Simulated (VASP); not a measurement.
# CdTe (F-43m) in VASP: a series of runs

Runs on CdTe. Level: r2SCAN. Tasks: single point.

Program: VASP 6.6.1. These are calculated values, not measurements. Logs are shortened: lines on timing, memory, paths and dates and some standing lists are left out, and cuts for length are marked.

### 1 The cell of the first run

Symmetry: F-43m, No. 216, cubic system. The conventional cell has a = 6.298 Å, b = 6.298 Å, c = 6.298 Å, α = 90.00°, β = 90.00°, γ = 90.00°. Within 3.6 Å of Cd (site symmetry -43m) lie 4 Te at 2.73 Å. Within 3.6 Å of Te (site symmetry -43m) lie 4 Cd at 2.73 Å.

### 2 Single point, r2SCAN, non-collinear spin, zero start, spin-orbit coupling (strain -4.0%)

POSCAR reads:

```
CdTe
1.0
    0.0000000000      3.1487569115      3.1487569115
    3.1487569115      0.0000000000      3.1487569115
    3.1487569115      3.1487569115      0.0000000000
Cd Te
1 1
Direct
    0.0000000000      0.0000000000      0.0000000000
    0.2500000000      0.2500000000      0.2500000000
```

INCAR.step1 reads:

```
SYSTEM = CdTe
PREC = Accurate
ENCUT = 520
ISMEAR = -1
SIGMA = 0.02
LREAL = .FALSE.
LASPH = .TRUE.
NELM = 150
MAGMOM = 0 0 0 0 0 0
LSORBIT = .TRUE.
GGA_COMPAT = .FALSE.
NBANDS = 30
GGA = PE
ALGO = Normal
EDIFF = 1E-4
LWAVE = .TRUE.
LCHARG = .FALSE.
```

INCAR.step2 reads:

```
SYSTEM = CdTe
PREC = Accurate
ENCUT = 520
EDIFF = 1E-7
ISMEAR = -1
SIGMA = 0.02
LREAL = .FALSE.
LASPH = .TRUE.
NELM = 150
ALGO = Normal
ISIF = 2
LWAVE = .FALSE.
LCHARG = .FALSE.
MAGMOM = 0 0 0 0 0 0
LORBIT = 11
LSORBIT = .TRUE.
GGA_COMPAT = .FALSE.
LORBMOM = .TRUE.
METAGGA = R2SCAN
LMIXTAU = .TRUE.
NBANDS = 30
ISTART = 1
```

KPOINTS reads:

```
Automatic mesh
0
G
  6 6 6
  0 0 0
```

Potentials or basis: VASP PAW PBE potentials, release 64 (Cd, Te).

Launch:

```console
cat potpaw_PBE.64/Cd/POTCAR potpaw_PBE.64/Te/POTCAR > POTCAR
cp INCAR.step1 INCAR
mpirun -np 1 vasp_ncl > vasp.out
cp INCAR.step2 INCAR
mpirun -np 1 vasp_ncl > vasp.out
```

OUTCAR:

```text
SYSTEM = CdTe
   PREC = Accurate
   ENCUT = 520
   EDIFF = 1E-7
   ISMEAR = -1
   LREAL = .FALSE.
   LASPH = .TRUE.
   NELM = 150
   ISIF = 2
   LORBIT = 11
   LSORBIT = .TRUE.
   METAGGA = R2SCAN
   ISTART = 1

 ion  position               nearest neighbor table
   1  0.000  0.000  0.000-   2 2.73   2 2.73   2 2.73   2 2.73
   2  0.250  0.250  0.250-   1 2.73   1 2.73   1 2.73   1 2.73

  LATTYP: Found a face centered cubic cell.
 ALAT       =     6.2975138230

  Lattice vectors:

 A1 = (   0.0000000000,   3.1487569115,   3.1487569115)
 A2 = (   3.1487569115,   0.0000000000,   3.1487569115)
 A3 = (   3.1487569115,   3.1487569115,   0.0000000000)

Analysis of symmetry for initial positions (statically):
=====================================================================
 Subroutine PRICEL returns:
 Original cell was already a primitive cell.

 Routine SETGRP: Setting up the symmetry group for a
 face centered cubic supercell.

 Subroutine GETGRP returns: Found 24 space group operations
 (whereof 24 operations were pure point group operations)
 out of a pool of 48 trial point group operations.

The static configuration has the point symmetry T_d .

Analysis of symmetry for dynamics (positions and initial velocities):
=====================================================================
 Subroutine PRICEL returns:
 Original cell was already a primitive cell.

 Routine SETGRP: Setting up the symmetry group for a
 face centered cubic supercell.

 Subroutine GETGRP returns: Found 24 space group operations
 (whereof 24 operations were pure point group operations)
 out of a pool of 48 trial point group operations.

The dynamic configuration has the point symmetry T_d .

Analysis of structural, dynamic, and magnetic symmetry:
=====================================================================
 Subroutine PRICEL returns:
 Original cell was already a primitive cell.

 Routine SETGRP: Setting up the symmetry group for a
 face centered cubic supercell.

 Subroutine GETGRP returns: Found 24 space group operations
 (whereof 24 operations were pure point group operations)
 out of a pool of 48 trial point group operations.

The overall configuration has the point symmetry T_d .

 Subroutine INISYM returns: Found 24 space group operations
 (whereof 24 operations are pure point group operations),
 and found     1 'primitive' translations

----------------------------------------------------------------------------------------

                                     Primitive cell

  volume of cell :      62.4378

  direct lattice vectors                    reciprocal lattice vectors
[... 895 lines left out ...]

  FREE ENERGIE OF THE ION-ELECTRON SYSTEM (eV)
  ---------------------------------------------------
  free  energy   TOTEN  =       -46.6048108092 eV

  energy  without entropy=      -46.6048108092  energy(sigma->0) =      -46.60481081

 orbital moment (x)

 # of ion     p       d       tot
 ----------------------------------------
  1        -0.000   0.000  -0.000
  2        -0.000  -0.000  -0.000
 ----------------------------------------
           -0.000  -0.000  -0.000

 orbital moment (y)

 # of ion     p       d       tot
 ----------------------------------------
  1        -0.000  -0.000  -0.000
  2        -0.000   0.000  -0.000
 ----------------------------------------
           -0.000  -0.000  -0.000

 orbital moment (z)

 # of ion     p       d       tot
 ----------------------------------------
  1         0.000   0.000   0.000
  2         0.000  -0.000  -0.000
 ----------------------------------------
            0.000   0.000   0.000

 Spin-Orbit-Coupling matrix elements

 Ion:    1  E_soc:     -0.0606603
 l=   1
     0.0000000    -0.0032454    -0.0032454
    -0.0032454     0.0000000    -0.0032454
    -0.0032454    -0.0032454     0.0000000
 l=   2
     0.0000000    -0.0013978     0.0000000    -0.0013978    -0.0054669
    -0.0013978     0.0000000    -0.0041001    -0.0013978    -0.0013667
     0.0000000    -0.0041001     0.0000000    -0.0041001     0.0000000
    -0.0013978    -0.0013978    -0.0041001     0.0000000    -0.0013667
    -0.0054669    -0.0013667     0.0000000    -0.0013667     0.0000000
 l=   3
     0.0000000     0.0000000     0.0000000     0.0000000     0.0000000     0.0000000     0.0000000
     0.0000000     0.0000000     0.0000000     0.0000000     0.0000000     0.0000000     0.0000000
     0.0000000     0.0000000     0.0000000     0.0000000     0.0000000     0.0000000     0.0000000
     0.0000000     0.0000000     0.0000000     0.0000000     0.0000000     0.0000000     0.0000000
     0.0000000     0.0000000     0.0000000     0.0000000     0.0000000     0.0000000     0.0000000
     0.0000000     0.0000000     0.0000000     0.0000000     0.0000000     0.0000000     0.0000000
     0.0000000     0.0000000     0.0000000     0.0000000     0.0000000     0.0000000     0.0000000

 Ion:    2  E_soc:     -0.1755065
 l=   1
     0.0000000    -0.0291622    -0.0291622
    -0.0291622     0.0000000    -0.0291622
    -0.0291622    -0.0291622     0.0000000
 l=   2
     0.0000000    -0.0000341     0.0000000    -0.0000341    -0.0000548
    -0.0000341     0.0000000    -0.0000411    -0.0000341    -0.0000137
     0.0000000    -0.0000411     0.0000000    -0.0000411     0.0000000
    -0.0000341    -0.0000341    -0.0000411     0.0000000    -0.0000137
    -0.0000548    -0.0000137     0.0000000    -0.0000137     0.0000000
 l=   3
     0.0000000     0.0000000     0.0000000     0.0000000     0.0000000     0.0000000     0.0000000
     0.0000000     0.0000000     0.0000000     0.0000000     0.0000000     0.0000000     0.0000000
     0.0000000     0.0000000     0.0000000     0.0000000     0.0000000     0.0000000     0.0000000
     0.0000000     0.0000000     0.0000000     0.0000000     0.0000000     0.0000000     0.0000000
     0.0000000     0.0000000     0.0000000     0.0000000     0.0000000     0.0000000     0.0000000
     0.0000000     0.0000000     0.0000000     0.0000000     0.0000000     0.0000000     0.0000000
     0.0000000     0.0000000     0.0000000     0.0000000     0.0000000     0.0000000     0.0000000

 total charge

# of ion       s       p       d       tot
------------------------------------------
    1        0.469   0.369   9.544  10.382
    2        1.349   2.158   0.028   3.535
--------------------------------------------------
tot          1.818   2.527   9.572  13.918

 magnetization (x)

# of ion       s       p       d       tot
------------------------------------------
    1        0.000   0.000   0.000   0.000
    2        0.000   0.000   0.000   0.000
--------------------------------------------------
tot          0.000   0.000   0.000   0.000

 magnetization (y)

# of ion       s       p       d       tot
------------------------------------------
    1        0.000   0.000   0.000   0.000
    2        0.000   0.000   0.000   0.000
--------------------------------------------------
tot          0.000   0.000   0.000   0.000

 magnetization (z)

# of ion       s       p       d       tot
------------------------------------------
    1        0.000   0.000  -0.000   0.000
    2       -0.000   0.000   0.000  -0.000
--------------------------------------------------
tot          0.000   0.000  -0.000   0.000
```

OUTCAR.step1:

```text
SYSTEM = CdTe
   PREC = Accurate
   ENCUT = 520
   ISMEAR = -1
   LREAL = .FALSE.
   LASPH = .TRUE.
[... 1006 lines left out ...]
     0.0000000     0.0000000     0.0000000     0.0000000     0.0000000     0.0000000     0.0000000
     0.0000000     0.0000000     0.0000000     0.0000000     0.0000000     0.0000000     0.0000000
     0.0000000     0.0000000     0.0000000     0.0000000     0.0000000     0.0000000     0.0000000
     0.0000000     0.0000000     0.0000000     0.0000000     0.0000000     0.0000000     0.0000000
     0.0000000     0.0000000     0.0000000     0.0000000     0.0000000     0.0000000     0.0000000
     0.0000000     0.0000000     0.0000000     0.0000000     0.0000000     0.0000000     0.0000000

=======================================================================

 ========================================================
```

OSZICAR.step1:

```text
N       E                     dE             d eps       ncg     rms          rms(c)
DAV:   1     0.116111422688E+03    0.11611E+03   -0.81608E+03  1320   0.106E+03
DAV:   2     0.441454154404E+00   -0.11567E+03   -0.11066E+03  1452   0.269E+02
DAV:   3    -0.488661626868E+01   -0.53281E+01   -0.52951E+01  1556   0.589E+01
DAV:   4    -0.495151821065E+01   -0.64902E-01   -0.64886E-01  1678   0.573E+00
DAV:   5    -0.495214336836E+01   -0.62516E-03   -0.62515E-03  1528   0.579E-01    0.736E+00
DAV:   6    -0.473333691024E+01    0.21881E+00   -0.36063E-01  1488   0.855E+00    0.558E+00
DAV:   7    -0.471775782513E+01    0.15579E-01   -0.14377E-01  1440   0.251E+00    0.267E+00
DAV:   8    -0.471872345523E+01   -0.96563E-03   -0.10651E-02  1482   0.105E+00    0.106E+00
DAV:   9    -0.471868911885E+01    0.34336E-04   -0.59424E-04  1590   0.252E-01
   1 F= -.47186891E+01 E0= -.47186891E+01  d E =-.712479E-10  mag=     0.0000    -0.0000     0.0000
```

It took 8.1 min on 1 thread of Intel Xeon Platinum 8375C at 2.90GHz (Ice Lake), shared host; peak memory 0.48 GiB.

Results:

```yaml
Free_energy: -46.6048 eV
Pressure: 6.7 GPa
Net_moment: 0.00 μB per cell
Valence_electrons_inside_the_program's_atomic_spheres: Cd 10.38; Te 3.54
```

Moments on the atoms (μB; x, y, z):
```
Cd  0.00 0.00 0.00
Te  0.00 0.00 0.00
```

Caveat: the cell differs from its parent crystal (strain -4.0%); the cell stands under pressure; the PAW data sets were made with another functional, which shifts forces and pressure a little.

### 3 Single point, r2SCAN, non-collinear spin, zero start, spin-orbit coupling (strain -3.0%)

POSCAR reads:

```
CdTe
1.0
    0.0000000000      3.1815564627      3.1815564627
    3.1815564627      0.0000000000      3.1815564627
    3.1815564627      3.1815564627      0.0000000000
Cd Te
1 1
Direct
    0.0000000000      0.0000000000      0.0000000000
    0.2500000000      0.2500000000      0.2500000000
```

INCAR.step1 reads:

```
PREC = Accurate ; ENCUT = 520
ISMEAR = -1 ; SIGMA = 0.02
LREAL = F ; LASPH = T
NELM = 150 ; MAGMOM = 0 0 0 0 0 0
LSORBIT = T ; GGA_COMPAT = F
NBANDS = 30 ; GGA = PE
ALGO = Normal ; EDIFF = 1E-4
LWAVE = T ; LCHARG = F
```

INCAR.step2 reads:

```
PREC = Accurate ; ENCUT = 520
EDIFF = 1E-6 ; ISMEAR = -1
SIGMA = 0.02 ; LREAL = F
LASPH = T ; NELM = 150
ALGO = Normal ; ISIF = 2
LWAVE = F ; LCHARG = F
MAGMOM = 0 0 0 0 0 0 ; LORBIT = 11
LSORBIT = T ; GGA_COMPAT = F
LORBMOM = T ; METAGGA = R2SCAN
LMIXTAU = T ; NBANDS = 30
ISTART = 1
```

KPOINTS reads:

```
regular mesh
0
Gamma
  6 6 6
```

Potentials or basis: VASP PAW PBE potentials, release 64 (Cd, Te).

Launch:

```console
cat potpaw_PBE.64/Cd/POTCAR potpaw_PBE.64/Te/POTCAR > POTCAR
cp INCAR.step1 INCAR
mpirun -np 1 vasp_ncl > vasp.out
cp INCAR.step2 INCAR
mpirun -np 1 vasp_ncl > vasp.out
```

Run time: 7.1 min. Hardware: 1 thread of Intel Xeon Platinum 8375C at 2.90GHz (Ice Lake), shared host; peak memory 0.48 GiB.

The run converged. Its results:

```
Free energy                                           : -46.6745 eV
Pressure                                              : 4.7 GPa
Net moment                                            : 0.00 μB per cell
Valence electrons inside the program's atomic spheres : Cd 10.36; Te 3.52
```

Moments on the atoms (μB; x, y, z):
```
Cd  0.00 0.00 0.00
Te  0.00 0.00 0.00
```

Caveat: the cell differs from its parent crystal (strain -3.0%); the cell stands under pressure; the PAW data sets were made with another functional, which shifts forces and pressure a little.

### 4 Single point, r2SCAN, non-collinear spin, zero start, spin-orbit coupling (strain -2.0%)

POSCAR reads:

```
CdTe
1.0
    0.0000000000      3.2143560138      3.2143560138
    3.2143560138      0.0000000000      3.2143560138
    3.2143560138      3.2143560138      0.0000000000
Cd Te
1 1
Direct
    0.0000000000      0.0000000000      0.0000000000
    0.2500000000      0.2500000000      0.2500000000
```

INCAR.step1 reads:

```
PREC = Accurate ; ENCUT = 520
ISMEAR = -1 ; SIGMA = 0.02
LREAL = False ; LASPH = True
NELM = 150 ; MAGMOM = 0 0 0 0 0 0
LSORBIT = True ; GGA_COMPAT = False
NBANDS = 30 ; GGA = PE
ALGO = Normal ; EDIFF = 1E-4
LWAVE = True ; LCHARG = False
```

INCAR.step2 reads:

```
PREC = Accurate ; ENCUT = 520
EDIFF = 1E-7 ; ISMEAR = -1
SIGMA = 0.02 ; LREAL = False
LASPH = True ; NELM = 150
ALGO = Normal ; ISIF = 2
LWAVE = False ; LCHARG = True
MAGMOM = 0 0 0 0 0 0 ; LORBIT = 11
LSORBIT = True ; GGA_COMPAT = False
LORBMOM = True ; METAGGA = R2SCAN
LMIXTAU = True ; LVHAR = True
NBANDS = 30 ; ISTART = 1
```

KPOINTS reads:

```
Automatic mesh
0
Gamma
  6 6 6
```

Launch:

```console
cat potpaw_PBE.64/Cd/POTCAR potpaw_PBE.64/Te/POTCAR > POTCAR
cp INCAR.step1 INCAR
mpirun -np 1 vasp_ncl > vasp.out
cp INCAR.step2 INCAR
mpirun -np 1 vasp_ncl > vasp.out
```

Run time: 7.6 min. Hardware: 1 thread of Intel Xeon Platinum 8375C at 2.90GHz (Ice Lake), shared host; peak memory 0.49 GiB.

It converged, with:

- Free energy: -46.7220 eV
- Pressure: 2.9 GPa
- Net moment: 0.00 μB per cell
- Valence electrons inside the program's atomic spheres: Cd 10.33; Te 3.50

Moments on the atoms (μB; x, y, z):
```
Cd  0.00 0.00 0.00
Te  0.00 0.00 0.00
```

Caveat: the cell differs from its parent crystal (strain -2.0%); the PAW data sets were made with another functional, which shifts forces and pressure a little.

### 5 Summary

```csv
cell,pressure (GPa),moment (μB)
"a = 4.453 Å, angles 60.0°, 2 atoms",6.7,0.00
"a = 4.499 Å, angles 60.0°, 2 atoms",4.7,0.00
"a = 4.546 Å, angles 60.0°, 2 atoms",2.9,0.00
```

Alike in all rows: task single point; level r2SCAN; potentials or basis VASP PAW PBE potentials, release 64 (Cd, Te); spin non-collinear, zero start, SOC; k mesh 6 × 6 × 6; cutoff (eV) 520; smearing fermi-dirac 0.02 eV.

Caveats: the PAW data sets were made with another functional, which shifts forces and pressure a little; the cell stands under pressure (at least some runs).

Total energies depend on the potentials used, so only differences within one code and one set of settings carry meaning.
